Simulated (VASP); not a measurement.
# MoSe in VASP: a series of runs

MoSe is run at these levels: PBE; tasks: single point.

Everything below comes from runs of VASP 6.6.1. Logs are shortened: lines on timing, memory, paths and dates and some standing lists are left out, and cuts for length are marked.

### 1 The cell of the first run

Symmetry: I4/mmm, No. 139, tetragonal system. The conventional cell has a = 3.741 Å, b = 3.741 Å, c = 5.268 Å, α = 90.00°, β = 90.00°, γ = 90.00°. Within 3.5 Å of Mo (site symmetry 4/mmm) lie 6 Se at 2.63 to 2.65 Å. Se (site symmetry 4/mmm) has 6 Mo at 2.63 to 2.65 Å within 3.5 Å.

### 2 Single point, PBE, collinear spin (18.44 Å³/atom)

File INCAR:

```
SYSTEM = MoSe
PREC = Accurate
ENCUT = 520
EDIFF = 1E-7
ISMEAR = 0
SIGMA = 0.05
LREAL = .False.
LASPH = .True.
NELM = 150
ALGO = Normal
ISIF = 2
LWAVE = .False.
LCHARG = .False.
ISPIN = 2
MAGMOM = 2.12 -2.12 0 0
LORBIT = 11
LMAXMIX = 4
GGA = PE
NBANDS = 32
```

File KPOINTS:

```
Automatic mesh
0
Gamma
  12 12 6
  0 0 0
```

File POSCAR:

```
MoSe
1.0
    0.0000000000      2.6455640127      2.6455640128
    5.2680946059      2.6455640127      2.6455640128
    5.2680946059      5.2911280255      0.0000000001
Mo Se
2 2
Direct
    0.5000000000      0.5000000000      0.0000000000
    0.5000000000      0.5000000000      0.5000000000
    0.0000000000      0.0000000000      0.0000000000
    0.0000000000      0.0000000000      0.5000000000
```

Potentials or basis: VASP PAW PBE potentials, release 64 (Mo_sv, Se).

Started as:

```bash
$ cat potpaw_PBE.64/Mo_sv/POTCAR potpaw_PBE.64/Se/POTCAR > POTCAR
$ mpirun -np 1 vasp_std > vasp.out
```

OUTCAR:

```text
SYSTEM = MoSe
   PREC = Accurate
   ENCUT = 520
   EDIFF = 1E-7
   ISMEAR = 0
   LREAL = .False.
   LASPH = .True.
   NELM = 150
   ISIF = 2
   ISPIN = 2
   LORBIT = 11
   GGA = PE

 ion  position               nearest neighbor table
   1  0.500  0.500  0.000-   3 2.63   3 2.63   4 2.65   4 2.65   4 2.65   4 2.65
   2  0.500  0.500  0.500-   4 2.63   4 2.63   3 2.65   3 2.65   3 2.65   3 2.65
   3  0.000  0.000  0.000-   1 2.63   1 2.63   2 2.65   2 2.65   2 2.65   2 2.65
   4  0.000  0.000  0.500-   2 2.63   2 2.63   1 2.65   1 2.65   1 2.65   1 2.65

  LATTYP: Found a simple tetragonal cell.
 ALAT       =     3.7413925070
 C/A-ratio  =     1.4080571862

  Lattice vectors:

 A1 = (   0.0000000000,  -2.6455640127,  -2.6455640128)
 A2 = (   0.0000000000,   2.6455640128,  -2.6455640127)
 A3 = (   5.2680946059,   0.0000000000,   0.0000000000)

Analysis of symmetry for initial positions (statically):
=====================================================================
 Subroutine PRICEL returns following result:

  LATTYP: Found a body centered tetragonal cell.
 ALAT       =     3.7413925070
 C/A-ratio  =     1.4080571862
[... 12 lines left out ...]
 Subroutine GETGRP returns: Found 16 space group operations
 (whereof 16 operations were pure point group operations)
 out of a pool of 16 trial point group operations.

The static configuration has the point symmetry D_4h.

Analysis of symmetry for dynamics (positions and initial velocities):
=====================================================================
 Subroutine PRICEL returns following result:

  LATTYP: Found a body centered tetragonal cell.
 ALAT       =     3.7413925070
 C/A-ratio  =     1.4080571862
[... 12 lines left out ...]
 Subroutine GETGRP returns: Found 16 space group operations
 (whereof 16 operations were pure point group operations)
 out of a pool of 16 trial point group operations.

The dynamic configuration has the point symmetry D_4h.

Analysis of structural, dynamic, and magnetic symmetry:
=====================================================================
 Subroutine PRICEL returns following result:

  LATTYP: Found a body centered tetragonal cell.
 ALAT       =     3.7413925070
 C/A-ratio  =     1.4080571862
[... 12 lines left out ...]
 Subroutine GETGRP returns: Found 16 space group operations
 (whereof 16 operations were pure point group operations)
 out of a pool of 16 trial point group operations.

The overall configuration has the point symmetry D_4h.

 Subroutine INISYM returns: Found 16 space group operations
 (whereof 16 operations are pure point group operations),
 and found     2 'primitive' translations

----------------------------------------------------------------------------------------

                                     Primitive cell

  volume of cell :      36.8714

  direct lattice vectors                    reciprocal lattice vectors
    -2.634047303  0.000000000 -2.645564013    -0.189821952  0.188995616 -0.188995616
    -2.634047303 -0.000000000  2.645564013    -0.189821952  0.188995616  0.188995616
     2.634047303  2.645564013  0.000000000     0.000000000  0.377991232  0.000000000

  length of vectors
     3.733257845  3.733257845  3.733257845     0.327827789  0.327827789  0.377991232

  position of ions in fractional coordinates (direct lattice)
     0.500000000  0.500000000  0.000000000
     0.000000000  0.000000000  0.000000000

  ion indices of the primitive-cell ions
   primitive index   ion index
                 1           1
                 2           3

----------------------------------------------------------------------------------------

 KPOINTS: Automatic mesh

Automatic generation of k-mesh.
 Grid dimensions read from file:
 generate k-points for:   12   12    6

 Generating k-lattice:

  Cartesian coordinates                     Fractional coordinates (reciprocal lattice)
    -0.015818496  0.015749635  0.015749635     0.083333333  0.000000000  0.000000000
     0.015818496 -0.015749635  0.015749635     0.000000000  0.083333333  0.000000000
     0.000000000  0.031499269 -0.031499269     0.000000000  0.000000000  0.166666667

  Length of vectors
     0.027318982  0.027318982  0.044546694

  Shift w.r.t. Gamma in fractional coordinates (k-lattice)
     0.000000000  0.000000000  0.000000000

 Subroutine IBZKPT returns following result:
 ===========================================

 Found    100 irreducible k-points:

 Following reciprocal coordinates:
            Coordinates               Weight
  0.000000  0.000000  0.000000      1.000000
  0.083333 -0.000000 -0.000000      8.000000
  0.166667 -0.000000 -0.000000      8.000000
  0.250000 -0.000000 -0.000000      8.000000
  0.333333 -0.000000  0.000000      8.000000
  0.416667 -0.000000 -0.000000      8.000000
[... 16 lines left out ...]
  0.500000  0.166667  0.000000      8.000000
 -0.416667  0.166667  0.000000     16.000000
 [... further k-points ...]
   k-points           NKPTS =    100   k-points in BZ     NKDIM =    100   number of bands    NBANDS=     32
   number of dos      NEDOS =    301   number of ions     NIONS =      4
   total plane-waves  NPLWV =  75264
   dimension x,y,z NGX =    28 NGY =   48 NGZ =   56
   dimension x,y,z NGXF=    56 NGYF=   96 NGZF=  112
   ions per type =               2   2
   NGX,Y,Z   is equivalent  to a cutoff of  12.44, 12.35, 12.47 a.u.
   NGXF,Y,Z  is equivalent  to a cutoff of  24.88, 24.70, 24.94 a.u.
 SYSTEM =  MoSe
   PREC   = accura    normal or accurate (medium, high low for compatibility)
   ISTART =      0    job   : 0-new  1-cont  2-samecut
   ICHARG =      2    charge: 1-file 2-atom 10-const
   ISPIN  =      2    spin polarized calculation?
   LNONCOLLINEAR =      F non collinear calculations
   LSORBIT =      F    spin-orbit coupling
   LASPH  =      T    aspherical Exc in radial PAW
   ENCUT  =  520.0 eV  38.22 Ry    6.18 a.u.   6.96 12.01 13.88*2*pi/ulx,y,z
   NELM   =    150;   NELMIN=  2; NELMDL= -5     # of ELM steps
   EDIFF  = 0.1E-06   stopping-criterion for ELM
   LREAL  =      F    real-space projection
   EDIFFG = 0.1E-05   stopping-criterion for IOM
   NSW    =      0    number of steps for IOM
   IBRION =     -1    ionic relax: 0-MD 1-quasi-New 2-CG
   NFREE  =      0    steps in history (QN), initial steepest desc. (CG)
   ISIF   =      2    stress and relaxation
   ISYM   =      2    0-nonsym 1-usesym 2-fastsym
   POTIM  = 0.5000    time-step for ionic-motion
   TEBEG  =    0.0;   TEEND  =   0.0 temperature during run
   PSTRESS=    0.0 pullay stress
   NELECT =      40.0000    total number of electrons
   NUPDOWN=      -1.0000    fix difference up-down
   EMIN   =  10.00;   EMAX   =-10.00  energy-range for DOS
   EFERMI =   0.00;   METHOD = LEGACY
   ISMEAR =     0;   SIGMA  =   0.05  broadening in eV -4-tet -1-fermi 0-gaus
   EFERMI_NEDOS =   21; number of points for ismear=-14 and -15
   IALGO  =     38    algorithm
   IMIX   =      4    mixing-type and parameters
     AMIX     =   0.40;   BMIX     =  1.00
     AMIX_MAG =   1.60;   BMIX_MAG =  1.00
  volume/ion in A,a.u.               =      18.44       124.41
  Fermi-wavevector in a.u.,A,eV,Ry     =   1.335124  2.523018 24.253132  1.782555
  Thomas-Fermi vector in A             =   2.463852
   LORBIT       =     11    0 simple, 1 ext, 2 COOP (PROOUT), +10 PAW based schemes
   GGA     = PE    functional components
   LHFCALC =     F    Hartree Fock is set to
   AEXX    =    0.0000 exact exchange contribution
   IVDW    =     0    specifies the selected vdW correction
   LEPSILON=     F    determine dielectric tensor
   LRPA    =     F    only Hartree local field effects (RPA)
 spin polarized calculation
 Gauss-broadening in eV      SIGMA  =   0.05
  energy-cutoff  :      520.00
  volume of cell :       73.74
 maximum number of plane-waves:      2010
   NGX = 13   NGY = 25   NGZ = 27

 number of electron      39.9999999 magnetization       0.0000000

 number of electron      39.9999999 magnetization      -0.0000000

 Free energy of the ion-electron system (eV)
  ---------------------------------------------------
  ext. energy  EPLUGINS =         0.00000000
  ---------------------------------------------------
  free energy    TOTEN  =       -26.86503370 eV

  energy without entropy =      -26.86150972  energy(sigma->0) =      -26.86327171

 E-fermi :   9.2997     XC(G=0): -11.5349

 val. band max:        9.2902538004   @ k =   0.4167  -0.0833   0.3333
 cond. band min:       9.3018149948   @ k =  -0.0833   0.2500   0.1667
 fundamental gap:      0.0115611944
 Fermi energy:         9.2996647119

 spin component 1

 k-point     1 :       0.0000    0.0000    0.0000
  band No.  band energies     occupation
      1     -52.6509      1.00000
      2     -51.2953      1.00000
      3     -26.9663      1.00000
      4     -26.8005      1.00000
      5     -26.8005      1.00000
      6     -25.4359      1.00000
[... 829 lines left out ...]
     31      16.9056      0.00000
     32      17.0769      0.00000

 [... further k-points ...]

 spin component 2

 k-point     1 :       0.0000    0.0000    0.0000
  band No.  band energies     occupation
      1     -52.6509      1.00000
      2     -51.2953      1.00000
      3     -26.9663      1.00000
      4     -26.8005      1.00000
      5     -26.8005      1.00000
      6     -25.4359      1.00000
[... 829 lines left out ...]
     31      16.9056      0.00000
     32      17.0769      0.00000

 [... further k-points ...]

------------------------ aborting loop because EDIFF is reached ----------------------------------------

  FORCE on cell =-STRESS in cart. coord.  units (eV):
  Direction    XX          YY          ZZ          XY          YZ          ZX
  --------------------------------------------------------------------------------------
  -------------------------------------------------------------------------------------
  Total        1.6988242      1.7189960      1.7189960      0.0000000      0.0000000     -0.0000000
  in kB       36.9095636     37.3478261     37.3478261      0.0000000      0.0000000     -0.0000000
  external PRESSURE =      37.2017386 kB  Pullay stress =       0.0000000 kB

 VOLUME and BASIS-vectors are now :
 -----------------------------------------------------------------------------
  energy-cutoff  :      520.00
  volume of cell :       73.74
      direct lattice vectors                 reciprocal lattice vectors
     0.000000000  2.645564013  2.645564013    -0.189821952  0.188995616  0.188995616
     5.268094606  2.645564013  2.645564013     0.189821952 -0.188995616  0.188995616
     5.268094606  5.291128025  0.000000000     0.000000000  0.188995616 -0.188995616

 POSITION                                       TOTAL-FORCE (eV/Angst)
 -----------------------------------------------------------------------------------
      2.63405      2.64556      2.64556        -0.000000     -0.000000      0.000000
      5.26809      5.29113      2.64556         0.000000      0.000000     -0.000000
      0.00000      0.00000      0.00000         0.000000      0.000000     -0.000000
      2.63405      2.64556      0.00000         0.000000      0.000000     -0.000000
 -----------------------------------------------------------------------------------
    total drift:                                0.000000      0.000000      0.000000

  FREE ENERGIE OF THE ION-ELECTRON SYSTEM (eV)
  ---------------------------------------------------
  free  energy   TOTEN  =       -26.8650336981 eV

  energy  without entropy=      -26.8615097239  energy(sigma->0) =      -26.86327171

 total charge

# of ion       s       p       d       tot
------------------------------------------
    1        2.214   6.087   4.015  12.316
    2        2.214   6.087   4.015  12.316
    3        1.431   2.408   0.103   3.942
    4        1.431   2.408   0.103   3.942
--------------------------------------------------
tot          7.289  16.990   8.235  32.515

 magnetization (x)

# of ion       s       p       d       tot
------------------------------------------
    1        0.026   0.016   2.047   2.089
    2       -0.026  -0.016  -2.047  -2.089
    3       -0.003  -0.006  -0.005  -0.014
    4        0.003   0.006   0.005   0.014
--------------------------------------------------
tot          0.000   0.000   0.000   0.000
```

Wall time 8.7 min (1 thread of Intel Xeon Platinum 8488C (Sapphire Rapids), shared host); peak memory 0.53 GiB.

Results:

```yaml
Free_energy: -26.8650 eV
Pressure: 3.7 GPa
Band_gap_on_the_k_mesh: zero (filled and empty bands overlap)
Net_moment: 0.00 μB per cell
Site_moments: Mo +2.09, -2.09; Se -0.01, +0.01 μB
Valence_electrons_inside_the_program's_atomic_spheres: Mo 12.32; Se 3.94
```

Caveat: the cell stands under pressure.

(Continued in part 2 of 2.)
